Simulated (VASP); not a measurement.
# SiC (F-43m) in VASP: single point with LDA

Aim: the single point of SiC with LDA.

Program: VASP 6.6.1. These are calculated values, not measurements. Logs are shortened: lines on timing, memory, paths and dates and some standing lists are left out, and cuts for length are marked.

### 1 The cell of the first run

The structure is cubic, space group F-43m (No. 216). The conventional cell has a = 4.348 Å, b = 4.348 Å, c = 4.348 Å, α = 90.00°, β = 90.00°, γ = 90.00°. Within 2.5 Å of Si (site symmetry -43m) lie 4 C at 1.88 Å. Within 2.5 Å of C (site symmetry -43m) lie 4 Si at 1.88 Å.

### 2 Single point, LDA

INCAR reads:

```
SYSTEM = SiC
PREC = Accurate
ENCUT = 600
EDIFF = 1E-6
ISMEAR = 0
SIGMA = 0.1
LREAL = .False.
LASPH = .True.
NELM = 120
ALGO = Normal
ISIF = 2
LWAVE = .False.
LCHARG = .True.
GGA = CA
LELF = .True.
LVHAR = .True.
NBANDS = 11
GGA_COMPAT = .False.
```

KPOINTS reads:

```
regular mesh
0
Gamma
  8 8 8
  0 0 0
```

POSCAR reads:

```
SiC
1.0
    0.0000000000      2.1740000000      2.1740000000
    2.1740000000      0.0000000000      2.1740000000
    2.1740000000      2.1740000000      0.0000000000
Si C
1 1
Direct
    0.0000000000      0.0000000000      0.0000000000
    0.7500000000      0.7500000000      0.7500000000
```

Potentials or basis: VASP PAW LDA potentials, release 64 (Si, C).

On the command line:

```
cat potpaw_LDA.64/Si/POTCAR potpaw_LDA.64/C/POTCAR > POTCAR
mpirun -np 1 vasp_std > vasp.out
```

OUTCAR:

```text
SYSTEM = SiC
   PREC = Accurate
   ENCUT = 600
   EDIFF = 1E-6
   ISMEAR = 0
   LREAL = .False.
   LASPH = .True.
   NELM = 120
   ISIF = 2
   GGA = CA

 ion  position               nearest neighbor table
   1  0.000  0.000  0.000-   2 1.88   2 1.88   2 1.88   2 1.88
   2  0.750  0.750  0.750-   1 1.88   1 1.88   1 1.88   1 1.88

  LATTYP: Found a face centered cubic cell.
 ALAT       =     4.3480000000

  Lattice vectors:

 A1 = (   0.0000000000,   2.1740000000,   2.1740000000)
 A2 = (   2.1740000000,   0.0000000000,   2.1740000000)
 A3 = (   2.1740000000,   2.1740000000,   0.0000000000)

Analysis of symmetry for initial positions (statically):
=====================================================================
 Subroutine PRICEL returns:
 Original cell was already a primitive cell.

 Routine SETGRP: Setting up the symmetry group for a
 face centered cubic supercell.

 Subroutine GETGRP returns: Found 24 space group operations
 (whereof 24 operations were pure point group operations)
 out of a pool of 48 trial point group operations.

The static configuration has the point symmetry T_d .

Analysis of symmetry for dynamics (positions and initial velocities):
=====================================================================
 Subroutine PRICEL returns:
 Original cell was already a primitive cell.

 Routine SETGRP: Setting up the symmetry group for a
 face centered cubic supercell.

 Subroutine GETGRP returns: Found 24 space group operations
 (whereof 24 operations were pure point group operations)
 out of a pool of 48 trial point group operations.

The dynamic configuration has the point symmetry T_d .

 Subroutine INISYM returns: Found 24 space group operations
 (whereof 24 operations are pure point group operations),
 and found     1 'primitive' translations

----------------------------------------------------------------------------------------

                                     Primitive cell

  volume of cell :      20.5498

  direct lattice vectors                    reciprocal lattice vectors
     0.000000000  2.174000000  2.174000000    -0.229990800  0.229990800  0.229990800
     2.174000000  0.000000000  2.174000000     0.229990800 -0.229990800  0.229990800
     2.174000000  2.174000000  0.000000000     0.229990800  0.229990800 -0.229990800

  length of vectors
     3.074500285  3.074500285  3.074500285     0.398355752  0.398355752  0.398355752

  position of ions in fractional coordinates (direct lattice)
     0.000000000  0.000000000  0.000000000
     0.750000000  0.750000000  0.750000000

  ion indices of the primitive-cell ions
   primitive index   ion index
                 1           1
                 2           2

----------------------------------------------------------------------------------------

 KPOINTS: regular mesh

Automatic generation of k-mesh.
 Grid dimensions read from file:
 generate k-points for:    8    8    8

 Generating k-lattice:

  Cartesian coordinates                     Fractional coordinates (reciprocal lattice)
    -0.028748850  0.028748850  0.028748850     0.125000000  0.000000000  0.000000000
     0.028748850 -0.028748850  0.028748850     0.000000000  0.125000000  0.000000000
     0.028748850  0.028748850 -0.028748850     0.000000000  0.000000000  0.125000000

  Length of vectors
     0.049794469  0.049794469  0.049794469

  Shift w.r.t. Gamma in fractional coordinates (k-lattice)
     0.000000000  0.000000000  0.000000000

 Subroutine IBZKPT returns following result:
 ===========================================

 Found     29 irreducible k-points:

 Following reciprocal coordinates:
            Coordinates               Weight
  0.000000  0.000000  0.000000      1.000000
  0.125000  0.000000  0.000000      8.000000
  0.250000  0.000000  0.000000      8.000000
  0.375000  0.000000  0.000000      8.000000
  0.500000  0.000000  0.000000      4.000000
  0.125000  0.125000  0.000000      6.000000
[... 16 lines left out ...]
  0.500000  0.250000  0.125000     48.000000
 -0.375000  0.250000  0.125000     24.000000
 [... further k-points ...]
   k-points           NKPTS =     29   k-points in BZ     NKDIM =     29   number of bands    NBANDS=     11
   number of dos      NEDOS =    301   number of ions     NIONS =      2
   total plane-waves  NPLWV =  21952
   dimension x,y,z NGX =    28 NGY =   28 NGZ =   28
   dimension x,y,z NGXF=    56 NGYF=   56 NGZF=   56
   ions per type =               1   1
   NGX,Y,Z   is equivalent  to a cutoff of  15.14, 15.14, 15.14 a.u.
   NGXF,Y,Z  is equivalent  to a cutoff of  30.28, 30.28, 30.28 a.u.
 SYSTEM =  SiC
   PREC   = accura    normal or accurate (medium, high low for compatibility)
   ISTART =      0    job   : 0-new  1-cont  2-samecut
   ICHARG =      2    charge: 1-file 2-atom 10-const
   ISPIN  =      1    spin polarized calculation?
   LNONCOLLINEAR =      F non collinear calculations
   LSORBIT =      F    spin-orbit coupling
   LASPH  =      T    aspherical Exc in radial PAW
   ENCUT  =  600.0 eV  44.10 Ry    6.64 a.u.   6.14  6.14  6.14*2*pi/ulx,y,z
   NELM   =    120;   NELMIN=  2; NELMDL= -5     # of ELM steps
   EDIFF  = 0.1E-05   stopping-criterion for ELM
   LREAL  =      F    real-space projection
   EDIFFG = 0.1E-04   stopping-criterion for IOM
   NSW    =      0    number of steps for IOM
   IBRION =     -1    ionic relax: 0-MD 1-quasi-New 2-CG
   NFREE  =      0    steps in history (QN), initial steepest desc. (CG)
   ISIF   =      2    stress and relaxation
   ISYM   =      2    0-nonsym 1-usesym 2-fastsym
   POTIM  = 0.5000    time-step for ionic-motion
   TEBEG  =    0.0;   TEEND  =   0.0 temperature during run
   PSTRESS=    0.0 pullay stress
   NELECT =       8.0000    total number of electrons
   NUPDOWN=      -1.0000    fix difference up-down
   EMIN   =  10.00;   EMAX   =-10.00  energy-range for DOS
   EFERMI =   0.00;   METHOD = LEGACY
   ISMEAR =     0;   SIGMA  =   0.10  broadening in eV -4-tet -1-fermi 0-gaus
   EFERMI_NEDOS =   21; number of points for ismear=-14 and -15
   IALGO  =     38    algorithm
   IMIX   =      4    mixing-type and parameters
     AMIX     =   0.40;   BMIX     =  1.00
     AMIX_MAG =   1.60;   BMIX_MAG =  1.00
  volume/ion in A,a.u.               =      10.27        69.34
  Fermi-wavevector in a.u.,A,eV,Ry     =   1.195369  2.258920 19.441458  1.428907
  Thomas-Fermi vector in A             =   2.331336
   LORBIT       =      0    0 simple, 1 ext, 2 COOP (PROOUT), +10 PAW based schemes
   GGA     = CA    functional components
   LHFCALC =     F    Hartree Fock is set to
   AEXX    =    0.0000 exact exchange contribution
   IVDW    =     0    specifies the selected vdW correction
   LEPSILON=     F    determine dielectric tensor
   LRPA    =     F    only Hartree local field effects (RPA)
 non-spin polarized calculation
 Gauss-broadening in eV      SIGMA  =   0.10
  energy-cutoff  :      600.00
  volume of cell :       20.55
 maximum number of plane-waves:       701
 NGX is ok and might be reduce to    28

 number of electron       8.0000000 magnetization

 Free energy of the ion-electron system (eV)
  ---------------------------------------------------
  ext. energy  EPLUGINS =         0.00000000
  ---------------------------------------------------
  free energy    TOTEN  =       -16.64175878 eV

  energy without entropy =      -16.64175878  energy(sigma->0) =      -16.64175878

 E-fermi :   8.5646     XC(G=0): -11.5858

 val. band max:        8.1402788795   @ k =   0.0000   0.0000   0.0000
 cond. band min:       9.4386704760   @ k =   0.5000   0.5000   0.0000
 fundamental gap:      1.2983915964
 Fermi energy:         8.5646341612

 k-point     1 :       0.0000    0.0000    0.0000
  band No.  band energies     occupation
      1      -7.2296      2.00000
      2       8.1403      2.00000
      3       8.1403      2.00000
      4       8.1403      2.00000
      5      14.5127      0.00000
      6      15.3793      0.00000
      7      15.3793      0.00000
      8      15.3793      0.00000
      9      22.6398      0.00000
     10      22.6398      0.00000
     11      24.4174      0.00000

 k-point     2 :       0.1250    0.0000    0.0000
  band No.  band energies     occupation
      1      -6.9222      2.00000
      2       6.6681      2.00000
      3       7.9380      2.00000
      4       7.9380      2.00000
      5      14.6599      0.00000
      6      15.7306      0.00000
      7      15.7306      0.00000
      8      15.9600      0.00000
      9      21.3958      0.00000
     10      21.3958      0.00000
     11      24.0469      0.00000

 k-point     3 :       0.2500    0.0000    0.0000
  band No.  band energies     occupation
      1      -6.0217      2.00000
      2       3.8575      2.00000
      3       7.5312      2.00000
      4       7.5312      2.00000
      5      14.1431      0.00000
      6      15.9796      0.00000
      7      15.9796      0.00000
      8      17.4541      0.00000
      9      21.2138      0.00000
     10      21.2138      0.00000
     11      23.1534      0.00000

 k-point     4 :       0.3750    0.0000    0.0000
  band No.  band energies     occupation
      1      -4.6435      2.00000
      2       1.0950      2.00000
      3       7.2033      2.00000
      4       7.2033      2.00000
      5      13.7325      0.00000
      6      15.5512      0.00000
      7      15.5512      0.00000
      8      18.0766      0.00000
      9      23.1861      0.00000
     10      23.1861      0.00000
     11      23.5286      0.00000
[... 239 lines left out ...]
 k-point    22 :       0.3750    0.2500    0.1250
  band No.  band energies     occupation
      1      -5.2382      2.00000
      2       3.6902      2.00000
      3       5.2549      2.00000
      4       6.8612      2.00000
      5      13.4419      0.00000
      6      15.7168      0.00000
      7      16.5670      0.00000
      8      18.1374      0.00000
      9      20.3271      0.00000
     10      24.0527      0.00000
     11      27.5066      0.00000

 k-point    23 :       0.5000    0.2500    0.1250
  band No.  band energies     occupation
      1      -3.9108      2.00000
      2       1.6284      2.00000
      3       4.5244      2.00000
      4       6.2026      2.00000
      5      13.3752      0.00000
      6      15.6936      0.00000
      7      17.2773      0.00000
      8      18.5251      0.00000
      9      21.4340      0.00000
     10      24.5290      0.00000
     11      27.3938      0.00000

 k-point    24 :      -0.3750    0.2500    0.1250
  band No.  band energies     occupation
      1      -2.9234      2.00000
      2       0.2654      2.00000
      3       4.4199      2.00000
      4       5.8604      2.00000
      5      13.3139      0.00000
      6      15.3824      0.00000
      7      18.2246      0.00000
      8      19.0592      0.00000
      9      21.4650      0.00000
     10      24.2809      0.00000
     11      27.3562      0.00000

 [... further k-points ...]

------------------------ aborting loop because EDIFF is reached ----------------------------------------

  FORCE on cell =-STRESS in cart. coord.  units (eV):
  Direction    XX          YY          ZZ          XY          YZ          ZX
  --------------------------------------------------------------------------------------
  -------------------------------------------------------------------------------------
  Total       -0.3443772     -0.3443772     -0.3443772     -0.0000000     -0.0000000      0.0000000
  in kB      -26.8495090    -26.8495090    -26.8495090     -0.0000000     -0.0000000      0.0000000
  external PRESSURE =     -26.8495090 kB  Pullay stress =       0.0000000 kB

 VOLUME and BASIS-vectors are now :
 -----------------------------------------------------------------------------
  energy-cutoff  :      600.00
  volume of cell :       20.55
      direct lattice vectors                 reciprocal lattice vectors
     0.000000000  2.174000000  2.174000000    -0.229990800  0.229990800  0.229990800
     2.174000000  0.000000000  2.174000000     0.229990800 -0.229990800  0.229990800
     2.174000000  2.174000000  0.000000000     0.229990800  0.229990800 -0.229990800

 POSITION                                       TOTAL-FORCE (eV/Angst)
 -----------------------------------------------------------------------------------
      0.00000      0.00000      0.00000        -0.000000     -0.000000     -0.000000
      3.26100      3.26100      3.26100         0.000000      0.000000      0.000000
 -----------------------------------------------------------------------------------
    total drift:                                0.000000      0.000000      0.000000

  FREE ENERGIE OF THE ION-ELECTRON SYSTEM (eV)
  ---------------------------------------------------
  free  energy   TOTEN  =       -16.6417587763 eV

  energy  without entropy=      -16.6417587763  energy(sigma->0) =      -16.64175878
```

It took 10 s on 1 thread of Intel Xeon 8481C, shared host; peak memory 0.13 GiB.

Results:

| Item | Value |
| --- | --- |
| Free energy | -16.6418 eV |
| Pressure | -2.7 GPa |
| Band gap on the k mesh | 1.30 eV (least direct gap 4.51 eV) |

Levels at points of the mesh, in eV from the valence-band top:
| k point | band 1 | band 2 | band 3 | band 4 | band 5 | band 6 | band 7 | band 8 | band 9 |
| --- | --- | --- | --- | --- | --- | --- | --- | --- | --- |
| (0.00, 0.00, 0.00) | -15.37 | 0.00 | 0.00 | 0.00 | 6.37 | 7.24 | 7.24 | 7.24 | 14.50 |
| (0.50, 0.00, 0.00) | -11.72 | -8.59 | -1.06 | -1.06 | 5.45 | 7.16 | 7.16 | 9.96 | 16.01 |
| (0.50, 0.50, 0.00) | -10.24 | -7.83 | -3.21 | -3.21 | 1.30 | 4.21 | 13.91 | 13.91 | 14.64 |

A k mesh can miss the band edges. LDA gaps usually lie below the measured ones, often by a third to a half.
